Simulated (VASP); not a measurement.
# W (I4/mmm) in VASP: further runs, part 2 of 2

VASP 6.6.1. Earlier steps stand in the parts before.

### Step 6. Single point, PBEsol (strain +0.030 along x and y, -0.015 along z)

Contents of INCAR:

```
SYSTEM = W
  PREC = Accurate
  ENCUT = 520
  EDIFF = 1E-7
  ISMEAR = 0
  SIGMA = 0.15
  LREAL = .False.
  LASPH = .True.
  NELM = 60
  ALGO = Fast
  ISIF = 2
  LWAVE = .False.
  LCHARG = .True.
  GGA = PS
  LELF = .True.
  LVHAR = .True.
  NBANDS = 13
```

Contents of KPOINTS:

```
regular mesh
0
Gamma
  26 26 26
  0 0 0
```

Contents of POSCAR:

```
W
1.0
   -1.6244955426      1.6244955426      1.5535224363
    1.6244955426     -1.6244955426      1.5535224363
    1.6244955426      1.6244955426     -1.5535224363
W
1
Direct
    0.0000000000      0.0000000000      0.0000000000
```

Potentials or basis: VASP PAW PBE potentials, release 64 (W_sv).

Started as:

```console
> cat potpaw_PBE.64/W_sv/POTCAR > POTCAR
> mpirun -np 1 vasp_std > vasp.out
```

Wall time 9.2 min (1 thread of Oxide Virtual Turin-like, shared host); peak memory 0.33 GiB.

Results (log left out):

- Free energy: -13.7601 eV
- Pressure: -12.3 GPa
- Band gap on the k mesh: zero (bands 7 and 8 overlap by 6.00 eV)

Stress tensor (GPa, compression positive):
```
-16.81   0.00   0.00
  0.00 -16.81   0.00
  0.00   0.00  -3.24
```

Levels at points of the mesh, in eV from the Fermi level:
| k point | band 4 | band 5 | band 6 | band 7 | band 8 | band 9 | band 10 | band 11 |
| --- | --- | --- | --- | --- | --- | --- | --- | --- |
| (0.00, 0.00, 0.00) | -37.78 | -9.46 | -1.55 | -0.96 | -0.96 | 1.74 | 2.52 | 14.20 |
| (0.50, 0.00, 0.00) | -37.82 | -6.06 | -3.60 | 0.71 | 2.13 | 3.28 | 5.88 | 10.64 |
| (0.50, 0.50, 0.00) | -37.79 | -6.09 | -3.00 | 0.36 | 1.53 | 2.72 | 5.78 | 10.30 |
| (0.50, 0.50, 0.50) | -38.52 | -5.64 | -5.52 | 4.88 | 4.88 | 5.06 | 7.59 | 7.59 |

Caveat: the cell differs from its parent crystal (strain +0.030 along x and y, -0.015 along z); the stress differs along the axes, from -17 to -3 GPa; the PAW data sets were made with another functional, which shifts forces and pressure a little; spin-orbit coupling is left out, which moves the levels of the heavy elements.

### Step 7. Single point, PBEsol (strain +0.030 along x and y, +0.000 along z)

Contents of INCAR:

```
SYSTEM = W
  PREC = Accurate
  ENCUT = 520
  EDIFF = 1E-6
  ISMEAR = 0
  SIGMA = 0.15
  LREAL = .False.
  LASPH = .True.
  NELM = 60
  ALGO = Fast
  ISIF = 2
  LWAVE = .False.
  LCHARG = .False.
  GGA = PS
  NBANDS = 13
```

Contents of KPOINTS:

```
Automatic mesh
0
Gamma
  26 26 26
  0 0 0
```

Contents of POSCAR:

```
W
1.0
   -1.6244955426      1.6244955426      1.5771801384
    1.6244955426     -1.6244955426      1.5771801384
    1.6244955426      1.6244955426     -1.5771801384
W
1
Direct
    0.0000000000      0.0000000000      0.0000000000
```

Potentials or basis: VASP PAW PBE potentials, release 64 (W_sv).

Started as:

```console
> cat potpaw_PBE.64/W_sv/POTCAR > POTCAR
> mpirun -np 1 vasp_std > vasp.out
```

OUTCAR:

```text
SYSTEM = W
   PREC = Accurate
   ENCUT = 520
   EDIFF = 1E-6
   ISMEAR = 0
   LREAL = .False.
   LASPH = .True.
   NELM = 60
   ISIF = 2
   GGA = PS

 ion  position               nearest neighbor table
   1  0.000  0.000  0.000-

  LATTYP: Found a body centered tetragonal cell.
 ALAT       =     3.2489910852
 C/A-ratio  =     0.9708737864

  Lattice vectors:

 A1 = (  -1.6244955426,   1.6244955426,   1.5771801384)
 A2 = (   1.6244955426,  -1.6244955426,   1.5771801384)
 A3 = (   1.6244955426,   1.6244955426,  -1.5771801384)

Analysis of symmetry for initial positions (statically):
=====================================================================
 Subroutine PRICEL returns:
 Original cell was already a primitive cell.

 Routine SETGRP: Setting up the symmetry group for a
 body centered tetragonal supercell.

 Subroutine GETGRP returns: Found 16 space group operations
 (whereof 16 operations were pure point group operations)
 out of a pool of 16 trial point group operations.

[... 169 lines left out ...]
 k-point     1 :       0.0000    0.0000    0.0000
  band No.  band energies     occupation
      1     -63.6366      2.00000
      2     -27.2654      2.00000
      3     -27.2654      2.00000
      4     -27.2506      2.00000
      5       1.2017      2.00000
      6       9.1830      2.00000
      7       9.5580      2.00000
      8       9.5580      2.00000
      9      12.4373      0.00000
     10      12.9368      0.00000
     11      24.8316      0.00000
     12      24.8316      0.00000
     13      25.3914      0.00000
[... 354 lines left out ...]
  band No.  band energies     occupation
      1     -63.5366      2.00000
      2     -28.2615      2.00000
      3     -27.6053      2.00000
      4     -27.2799      2.00000
      5       4.6615      2.00000
      6       7.2856      2.00000
      7      10.0416      2.00000
      8      12.6880      0.00000
      9      13.5408      0.00000
     10      15.3211      0.00000
     11      22.1527      0.00000
     12      22.6188      0.00000
     13      27.9595      0.00000

 [... further k-points ...]

------------------------ aborting loop because EDIFF is reached ----------------------------------------

  FORCE on cell =-STRESS in cart. coord.  units (eV):
  Direction    XX          YY          ZZ          XY          YZ          ZX
  --------------------------------------------------------------------------------------
  -------------------------------------------------------------------------------------
  Total       -1.9996862     -1.9996862     -1.1133196      0.0000000     -0.0000000      0.0000000
  in kB     -192.4394479   -192.4394479   -107.1401094      0.0000000     -0.0000000      0.0000000
  external PRESSURE =    -164.0063351 kB  Pullay stress =       0.0000000 kB

 VOLUME and BASIS-vectors are now :
 -----------------------------------------------------------------------------
  energy-cutoff  :      520.00
  volume of cell :       16.65
      direct lattice vectors                 reciprocal lattice vectors
    -1.624495543  1.624495543  1.577180138     0.000000000  0.307787856  0.317021492
     1.624495543 -1.624495543  1.577180138     0.307787856  0.000000000  0.317021492
     1.624495543  1.624495543 -1.577180138     0.307787856  0.307787856  0.000000000

 POSITION                                       TOTAL-FORCE (eV/Angst)
 -----------------------------------------------------------------------------------
      0.00000      0.00000      0.00000         0.000000     -0.000000     -0.000000
 -----------------------------------------------------------------------------------
    total drift:                               -0.000000      0.000000      0.000000

  FREE ENERGIE OF THE ION-ELECTRON SYSTEM (eV)
  ---------------------------------------------------
  free  energy   TOTEN  =       -13.7491973563 eV

  energy  without entropy=      -13.7440919946  energy(sigma->0) =      -13.74664468
```

Run time: 8.1 min. Hardware: 1 thread of Oxide Virtual Turin-like, shared host; peak memory 0.33 GiB.

Results:

| Item | Value |
| --- | --- |
| Free energy | -13.7492 eV |
| Pressure | -16.4 GPa |
| Band gap on the k mesh | zero (bands 7 and 8 overlap by 5.91 eV) |

Levels at points of the mesh, in eV from the Fermi level:
| k point | band 4 | band 5 | band 6 | band 7 | band 8 | band 9 | band 10 | band 11 |
| --- | --- | --- | --- | --- | --- | --- | --- | --- |
| (0.00, 0.00, 0.00) | -37.83 | -9.37 | -1.39 | -1.02 | -1.02 | 1.86 | 2.36 | 14.26 |
| (0.50, 0.00, 0.00) | -37.85 | -5.96 | -3.46 | 0.62 | 2.08 | 3.07 | 5.76 | 10.37 |
| (0.50, 0.50, 0.00) | -37.83 | -5.98 | -3.08 | 0.40 | 1.67 | 2.75 | 5.68 | 10.15 |
| (0.50, 0.50, 0.50) | -38.56 | -5.50 | -5.42 | 4.80 | 4.80 | 4.92 | 7.61 | 7.61 |

Caveat: the cell differs from its parent crystal (strain +0.030 along x and y, +0.000 along z); the stress differs along the axes, from -19 to -11 GPa; the PAW data sets were made with another functional, which shifts forces and pressure a little; spin-orbit coupling is left out, which moves the levels of the heavy elements.

### Step 8. Summary

| cell | further INCAR settings | gap on the mesh (eV) | pressure (GPa) |
| --- | --- | --- | --- |
| a = 2.746 Å, angles 108.7, 108.7, 111.1°, 1 atom | ALGO = Fast; EDIFF = 1e-07; NBANDS = 13 | none | -4.0 |
| a = 2.759 Å, angles 110.3, 110.3, 107.9°, 1 atom | ALGO = Fast; EDIFF = 1e-06; NBANDS = 13 | none | -8.4 |
| a = 2.760 Å, angles 107.9, 107.9, 112.7°, 1 atom | ALGO = Fast; EDIFF = 1e-06; NBANDS = 13 | none | -7.7 |
| a = 2.759 Å, angles 109.1, 109.1, 110.3°, 1 atom | ALGO = Fast; EDIFF = 1e-07; NBANDS = 13 | none | -8.6 |
| a = 2.773 Å, angles 108.3, 108.3, 111.9°, 1 atom | ALGO = Fast; EDIFF = 1e-07; NBANDS = 13 | none | -12.3 |
| a = 2.787 Å, angles 108.7, 108.7, 111.1°, 1 atom | ALGO = Fast; EDIFF = 1e-06; NBANDS = 13 | none | -16.4 |

Alike in all rows: task single point; level PBEsol; potentials or basis VASP PAW PBE potentials, release 64 (W_sv); no spin polarisation; k mesh 26 × 26 × 26; cutoff (eV) 520; smearing gaussian 0.15 eV.

Caveats: the PAW data sets were made with another functional, which shifts forces and pressure a little; spin-orbit coupling is left out, which moves the levels of the heavy elements; the stress differs along the axes, from -7 to 2 GPa (at least some runs); the stress differs along the axes, from -14 to -5 GPa (at least some runs); the stress differs along the axes, from -14 to 5 GPa (at least some runs); the cell stands under tension (at least some runs); the stress differs along the axes, from -17 to -3 GPa (at least some runs).

Total energies depend on the potentials used, so only differences within one code and one set of settings carry meaning.
